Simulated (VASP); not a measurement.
# Ru (P6_3/mmc) in VASP: notebook

Runs on Ru. Level: PBE. Tasks: single point.

All numbers are computed with VASP 6.6.1; they aren't measurements. Logs are shortened: lines on timing, memory, paths and dates and some standing lists are left out, and cuts for length are marked.

### Step 1. The cell of the first run

Symmetry: P6_3/mmc, No. 194, hexagonal system. Conventional cell: a = 2.783 Å, b = 2.783 Å, c = 4.812 Å, α = 90.00°, β = 90.00°, γ = 120.00°. Within 3.7 Å of Ru (site symmetry -6m2) lie 12 Ru at 2.78 to 2.89 Å.

### Step 2. Single point, PBE

INCAR

```
PREC = Accurate
ENCUT = 520
EDIFF = 1E-7
ISMEAR = 0
SIGMA = 0.15
LREAL = F
LASPH = T
NELM = 80
ALGO = Fast
ISIF = 2
LWAVE = F
LCHARG = F
GGA = PE
NBANDS = 21
```

KPOINTS

```
regular mesh
0
Gamma
  18 18 10
```

POSCAR

```
Ru
1.0
    2.7833000000      0.0000000000      0.0000000000
   -1.3916500000      2.4104085063      0.0000000000
    0.0000000000      0.0000000000      4.8123000000
Ru
2
Direct
    0.3333333333      0.6666666667      0.2500000000
    0.6666666667      0.3333333333      0.7500000000
```

Potentials or basis: VASP PAW PBE potentials, release 64 (Ru_pv).

Command:

```
> cat potpaw_PBE.64/Ru_pv/POTCAR > POTCAR
> mpirun -np 1 vasp_std > vasp.out
```

OUTCAR:

```text
PREC = Accurate
   ENCUT = 520
   EDIFF = 1E-7
   ISMEAR = 0
   LREAL = F
   LASPH = T
   NELM = 80
   ISIF = 2
   GGA = PE

 ion  position               nearest neighbor table
   1  0.333  0.667  0.250-   2 2.89   2 2.89   2 2.89   2 2.89   2 2.89   2 2.89
   2  0.667  0.333  0.750-   1 2.89   1 2.89   1 2.89   1 2.89   1 2.89   1 2.89

  LATTYP: Found a hexagonal cell.
 ALAT       =     2.7833000000
 C/A-ratio  =     1.7289907664

  Lattice vectors:

 A1 = (   2.7833000000,   0.0000000000,   0.0000000000)
 A2 = (  -1.3916500000,   2.4104085063,   0.0000000000)
 A3 = (   0.0000000000,   0.0000000000,   4.8123000000)

Analysis of symmetry for initial positions (statically):
=====================================================================
 Subroutine PRICEL returns:
 Original cell was already a primitive cell.

 Routine SETGRP: Setting up the symmetry group for a
 hexagonal supercell.

 Subroutine GETGRP returns: Found 24 space group operations
 (whereof 12 operations were pure point group operations)
 out of a pool of 24 trial point group operations.

The static configuration has the point symmetry D_3d.
 The point group associated with its full space group is D_6h.

Analysis of symmetry for dynamics (positions and initial velocities):
=====================================================================
 Subroutine PRICEL returns:
 Original cell was already a primitive cell.

 Routine SETGRP: Setting up the symmetry group for a
 hexagonal supercell.

 Subroutine GETGRP returns: Found 24 space group operations
 (whereof 12 operations were pure point group operations)
 out of a pool of 24 trial point group operations.

The dynamic configuration has the point symmetry D_3d.
 The point group associated with its full space group is D_6h.

 Subroutine INISYM returns: Found 24 space group operations
 (whereof 12 operations are pure point group operations),
 and found     1 'primitive' translations

----------------------------------------------------------------------------------------

                                     Primitive cell

  volume of cell :      32.2852

  direct lattice vectors                    reciprocal lattice vectors
     2.783300000  0.000000000  0.000000000     0.359285740  0.207433719  0.000000000
    -1.391650000  2.410408506  0.000000000     0.000000000  0.414867437  0.000000000
     0.000000000  0.000000000  4.812300000     0.000000000  0.000000000  0.207800844

  length of vectors
     2.783300000  2.783300000  4.812300000     0.414867437  0.414867437  0.207800844

  position of ions in fractional coordinates (direct lattice)
     0.333333333  0.666666667  0.250000000
     0.666666667  0.333333333  0.750000000

  ion indices of the primitive-cell ions
   primitive index   ion index
                 1           1
                 2           2

----------------------------------------------------------------------------------------

 KPOINTS: regular mesh

Automatic generation of k-mesh.
 Grid dimensions read from file:
 generate k-points for:   18   18   10

 Generating k-lattice:

  Cartesian coordinates                     Fractional coordinates (reciprocal lattice)
     0.019960319  0.011524095  0.000000000     0.055555556  0.000000000  0.000000000
     0.000000000  0.023048191  0.000000000     0.000000000  0.055555556  0.000000000
     0.000000000  0.000000000  0.020780084     0.000000000  0.000000000  0.100000000

  Length of vectors
     0.023048191  0.023048191  0.020780084

  Shift w.r.t. Gamma in fractional coordinates (k-lattice)
     0.000000000  0.000000000  0.000000000

 Subroutine IBZKPT returns following result:
 ===========================================

 Found    222 irreducible k-points:

 Following reciprocal coordinates:
            Coordinates               Weight
  0.000000  0.000000  0.000000      1.000000
  0.055556  0.000000  0.000000      6.000000
  0.111111  0.000000  0.000000      6.000000
  0.166667  0.000000  0.000000      6.000000
  0.222222  0.000000  0.000000      6.000000
  0.277778  0.000000  0.000000      6.000000
[... 16 lines left out ...]
  0.333333  0.111111  0.000000     12.000000
  0.388889  0.111111  0.000000     12.000000
 [... further k-points ...]
   k-points           NKPTS =    222   k-points in BZ     NKDIM =    222   number of bands    NBANDS=     21
   number of dos      NEDOS =    301   number of ions     NIONS =      2
   total plane-waves  NPLWV =  20736
   dimension x,y,z NGX =    24 NGY =   24 NGZ =   36
   dimension x,y,z NGXF=    48 NGYF=   48 NGZF=   72
   ions per type =               2
   NGX,Y,Z   is equivalent  to a cutoff of  14.34, 14.34, 12.44 a.u.
   NGXF,Y,Z  is equivalent  to a cutoff of  28.67, 28.67, 24.87 a.u.
 SYSTEM =  unknown system
   PREC   = accura    normal or accurate (medium, high low for compatibility)
   ISTART =      0    job   : 0-new  1-cont  2-samecut
   ICHARG =      2    charge: 1-file 2-atom 10-const
   ISPIN  =      1    spin polarized calculation?
   LNONCOLLINEAR =      F non collinear calculations
   LSORBIT =      F    spin-orbit coupling
   LASPH  =      T    aspherical Exc in radial PAW
   ENCUT  =  520.0 eV  38.22 Ry    6.18 a.u.   5.18  5.18  8.95*2*pi/ulx,y,z
   NELM   =     80;   NELMIN=  2; NELMDL= -5     # of ELM steps
   EDIFF  = 0.1E-06   stopping-criterion for ELM
   LREAL  =      F    real-space projection
   EDIFFG = 0.1E-05   stopping-criterion for IOM
   NSW    =      0    number of steps for IOM
   IBRION =     -1    ionic relax: 0-MD 1-quasi-New 2-CG
   NFREE  =      0    steps in history (QN), initial steepest desc. (CG)
   ISIF   =      2    stress and relaxation
   ISYM   =      2    0-nonsym 1-usesym 2-fastsym
   POTIM  = 0.5000    time-step for ionic-motion
   TEBEG  =    0.0;   TEEND  =   0.0 temperature during run
   PSTRESS=    0.0 pullay stress
   NELECT =      28.0000    total number of electrons
   NUPDOWN=      -1.0000    fix difference up-down
   EMIN   =  10.00;   EMAX   =-10.00  energy-range for DOS
   EFERMI =   0.00;   METHOD = LEGACY
   ISMEAR =     0;   SIGMA  =   0.15  broadening in eV -4-tet -1-fermi 0-gaus
   EFERMI_NEDOS =   21; number of points for ismear=-14 and -15
   IALGO  =     68    algorithm
   IMIX   =      4    mixing-type and parameters
     AMIX     =   0.40;   BMIX     =  1.00
     AMIX_MAG =   1.60;   BMIX_MAG =  1.00
  volume/ion in A,a.u.               =      16.14       108.94
  Fermi-wavevector in a.u.,A,eV,Ry     =   1.561204  2.950248 33.162278  2.437359
  Thomas-Fermi vector in A             =   2.664304
   LORBIT       =      0    0 simple, 1 ext, 2 COOP (PROOUT), +10 PAW based schemes
   GGA     = PE    functional components
   LHFCALC =     F    Hartree Fock is set to
   AEXX    =    0.0000 exact exchange contribution
   IVDW    =     0    specifies the selected vdW correction
   LEPSILON=     F    determine dielectric tensor
   LRPA    =     F    only Hartree local field effects (RPA)
 non-spin polarized calculation
 RMM-DIIS sequential band-by-band and
 Gauss-broadening in eV      SIGMA  =   0.15
  energy-cutoff  :      520.00
  volume of cell :       32.29
 maximum number of plane-waves:       893
 NGX is ok and might be reduce to    24

 number of electron      28.0000001 magnetization

 Free energy of the ion-electron system (eV)
  ---------------------------------------------------
  ext. energy  EPLUGINS =         0.00000000
  ---------------------------------------------------
  free energy    TOTEN  =       -17.73320755 eV

  energy without entropy =      -17.71092544  energy(sigma->0) =      -17.72206649

 E-fermi :   9.9339     XC(G=0): -13.0666

 val. band max:        9.9317539239   @ k =   0.2778   0.0000   0.3000
 cond. band min:       9.9429385711   @ k =   0.2778   0.2778   0.1000
 fundamental gap:      0.0111846472
 Fermi energy:         9.9338731932

 k-point     1 :       0.0000    0.0000    0.0000
  band No.  band energies     occupation
      1     -33.0841      2.00000
      2     -32.5806      2.00000
      3     -32.5663      2.00000
      4     -32.5663      2.00000
      5     -32.5076      2.00000
      6     -32.5076      2.00000
[... 13 lines left out ...]
     20      20.6293      0.00000
     21      20.6297      0.00000

 k-point     2 :       0.0556    0.0000    0.0000
  band No.  band energies     occupation
      1     -33.0784      2.00000
      2     -32.5830      2.00000
      3     -32.5818      2.00000
      4     -32.5711      2.00000
      5     -32.5246      2.00000
      6     -32.5107      2.00000
[... 13 lines left out ...]
     20      20.6293      0.00000
     21      20.6298      0.00000

 k-point     3 :       0.1111    0.0000    0.0000
  band No.  band energies     occupation
      1     -33.0619      2.00000
      2     -32.6309      2.00000
      3     -32.5855      2.00000
      4     -32.5849      2.00000
      5     -32.5733      2.00000
      6     -32.5199      2.00000
[... 13 lines left out ...]
     20      20.6293      0.00000
     21      20.6298      0.00000

 k-point     4 :       0.1667    0.0000    0.0000
  band No.  band energies     occupation
      1     -33.0356      2.00000
      2     -32.7043      2.00000
      3     -32.6471      2.00000
      4     -32.6057      2.00000
      5     -32.5922      2.00000
      6     -32.5342      2.00000
[... 13 lines left out ...]
     20      20.6293      0.00000
     21      20.6297      0.00000

 k-point     5 :       0.2222    0.0000    0.0000
  band No.  band energies     occupation
      1     -33.0016      2.00000
      2     -32.7941      2.00000
      3     -32.7361      2.00000
      4     -32.6307      2.00000
      5     -32.6022      2.00000
      6     -32.5521      2.00000
[... 13 lines left out ...]
     20      20.6292      0.00000
     21      20.6297      0.00000
[... 382 lines left out ...]
     20      20.6293      0.00000
     21      22.1560      0.00000

 k-point    22 :       0.2778    0.1111    0.0000
  band No.  band energies     occupation
      1     -32.9717      2.00000
      2     -32.9213      2.00000
      3     -32.9093      2.00000
      4     -32.7061      2.00000
      5     -32.6382      2.00000
      6     -32.6253      2.00000
[... 13 lines left out ...]
     20      20.3804      0.00000
     21      23.0902      0.00000

 k-point    23 :       0.3333    0.1111    0.0000
  band No.  band energies     occupation
      1     -33.0372      2.00000
      2     -32.9766      2.00000
      3     -32.8708      2.00000
      4     -32.7327      2.00000
      5     -32.6581      2.00000
      6     -32.6438      2.00000
[... 13 lines left out ...]
     20      19.1651      0.00000
     21      22.2501      0.00000

 k-point    24 :       0.3889    0.1111    0.0000
  band No.  band energies     occupation
      1     -33.0798      2.00000
      2     -33.0126      2.00000
      3     -32.8403      2.00000
      4     -32.7500      2.00000
      5     -32.6765      2.00000
      6     -32.6559      2.00000
[... 13 lines left out ...]
     20      19.6852      0.00000
     21      21.6262      0.00000

 [... further k-points ...]
[... 5 lines left out ...]
  --------------------------------------------------------------------------------------
  -------------------------------------------------------------------------------------
  Total       -4.8356278     -4.8356278     -9.7612851      0.0000000      0.0000000      0.0000000
  in kB     -239.9717321   -239.9717321   -484.4112455      0.0000000      0.0000000      0.0000000
  external PRESSURE =    -321.4515699 kB  Pullay stress =       0.0000000 kB

 VOLUME and BASIS-vectors are now :
 -----------------------------------------------------------------------------
  energy-cutoff  :      520.00
  volume of cell :       32.29
      direct lattice vectors                 reciprocal lattice vectors
     2.783300000  0.000000000  0.000000000     0.359285740  0.207433719  0.000000000
    -1.391650000  2.410408506  0.000000000     0.000000000  0.414867437  0.000000000
     0.000000000  0.000000000  4.812300000     0.000000000  0.000000000  0.207800844

 POSITION                                       TOTAL-FORCE (eV/Angst)
 -----------------------------------------------------------------------------------
     -0.00000      1.60694      1.20307        -0.000000      0.000000      0.000000
      1.39165      0.80347      3.60922         0.000000     -0.000000      0.000000
 -----------------------------------------------------------------------------------
    total drift:                               -0.000000      0.000000     -0.000000

  FREE ENERGIE OF THE ION-ELECTRON SYSTEM (eV)
  ---------------------------------------------------
  free  energy   TOTEN  =       -17.7332075537 eV

  energy  without entropy=      -17.7109254358  energy(sigma->0) =      -17.72206649
```

It took 54 s on 1 thread of Intel Xeon 6975P-C (Granite Rapids), shared host; peak memory 0.24 GiB.

Results:

```
Free energy            : -17.7332 eV
Pressure               : -32.1 GPa
Band gap on the k mesh : zero (bands 14 and 15 overlap by 2.17 eV)
```

Levels at points of the mesh, in eV from the Fermi level:
```tsv
k point	band 11	band 12	band 13	band 14	band 15	band 16	band 17	band 18
(0.00, 0.00, 0.00)	-1.95	-1.58	-1.58	-0.56	-0.56	0.41	0.91	0.91
(0.50, 0.00, 0.00)	-1.81	-1.51	-1.19	1.13	1.47	1.66	3.40	5.22
(0.00, 0.00, 0.50)	-1.95	-1.95	-1.95	-1.95	0.40	0.40	0.40	0.40
(0.50, 0.00, 0.50)	-0.56	-0.56	0.38	0.38	1.58	1.58	2.88	2.88
```

Caveat: the stress differs along the axes, from -48 to -24 GPa.

### Step 3. Single point, PBE

This run uses another cell than the first one, of 10.47 Å³/atom.

INCAR

```
PREC = Accurate
ENCUT = 520
EDIFF = 1E-7
ISMEAR = 0
SIGMA = 0.15
LREAL = False
LASPH = True
NELM = 60
ALGO = Fast
ISIF = 2
LWAVE = False
LCHARG = False
GGA = PE
NBANDS = 21
```

KPOINTS is that of step 2.

POSCAR

```
Ru
1.0
    2.5294000000      0.0000000000      0.0000000000
   -1.2647000000      2.1905246563      0.0000000000
    0.0000000000      0.0000000000      3.7811000000
Ru
2
Direct
    0.3333333333      0.6666666667      0.2500000000
    0.6666666667      0.3333333333      0.7500000000
```

Potentials or basis: VASP PAW PBE potentials, release 64 (Ru_pv).

Command:

```
> cat potpaw_PBE.64/Ru_pv/POTCAR > POTCAR
> mpirun -np 1 vasp_std > vasp.out
```

Wall time 45 s (1 thread of Intel Xeon 6975P-C (Granite Rapids), shared host); peak memory 0.19 GiB.

Results (log left out):

```yaml
Free_energy: -15.6886 eV
Pressure: 167.9 GPa
Band_gap_on_the_k_mesh: zero (bands 14 and 15 overlap by 4.79 eV)
```

Stress tensor (GPa, compression positive):
```
145.93   0.00   0.00
  0.00 145.93   0.00
  0.00   0.00 211.97
```

Levels at points of the mesh, in eV from the Fermi level:
| k point | band 10 | band 11 | band 12 | band 13 | band 14 | band 15 | band 16 | band 17 | band 18 | band 19 |
| --- | --- | --- | --- | --- | --- | --- | --- | --- | --- | --- |
| (0.00, 0.00, 0.00) | -4.02 | -2.84 | -2.77 | -2.77 | -2.71 | -2.71 | 1.60 | 1.60 | 2.75 | 10.18 |
| (0.50, 0.00, 0.00) | -5.03 | -2.35 | -2.31 | -1.69 | 1.63 | 2.48 | 3.27 | 5.62 | 8.18 | 10.18 |
| (0.00, 0.00, 0.50) | -4.44 | -4.44 | -4.44 | -3.01 | -3.01 | 0.92 | 0.92 | 0.92 | 0.92 | 10.18 |
| (0.50, 0.00, 0.50) | -6.35 | -1.91 | -1.91 | 0.70 | 0.70 | 2.16 | 2.16 | 4.58 | 4.58 | 10.18 |

Caveat: the stress differs along the axes, from 146 to 212 GPa.

(Continued in part 2 of 2.)
